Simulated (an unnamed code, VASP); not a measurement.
# Ni in VASP and in the unnamed code

```
CELL_PARAMETERS angstrom
0.00000 1.76598 1.76598
1.76598 0.00000 1.76598
3.53196 3.53196 0.00000
ATOMIC_POSITIONS crystal
Ni 0.00000 0.00000 0.00000
Ni 0.00000 0.00000 0.50000
```

Alike in both runs: task single point; functional r2SCAN; k mesh 12 × 12 × 6; occupations fermi-dirac, width 0.05 eV; collinear spin.

|  | VASP | unnamed code |
| --- | --- | --- |
| version | VASP 6.6.1 | unnamed code |
| potentials or method | VASP PAW PBE potentials, release 64 (Ni) | PAW, plane waves, scalar-relativistic |
| plane-wave cutoff (eV) | 520 | 500 |
| valence electrons in the cell | 20 | 36 |

```csv
,VASP,unnamed code,unnamed code less VASP
pressure (GPa),-8.7,-9.1,-0.41
net moment per atom (μB),0.73,0.74,+0.013
size of the moment on the site where the two differ most (μB),0.76,0.82,+0.059
```

VASP's potentials were made for PBE, not for r2SCAN. Site moments also hang on the region over which each program counts them. VASP's potentials hold 20 valence electrons a cell and the unnamed code's 36, so a difference there can come from the potentials and not from the codes. The unnamed code's warnings: stability check not made.
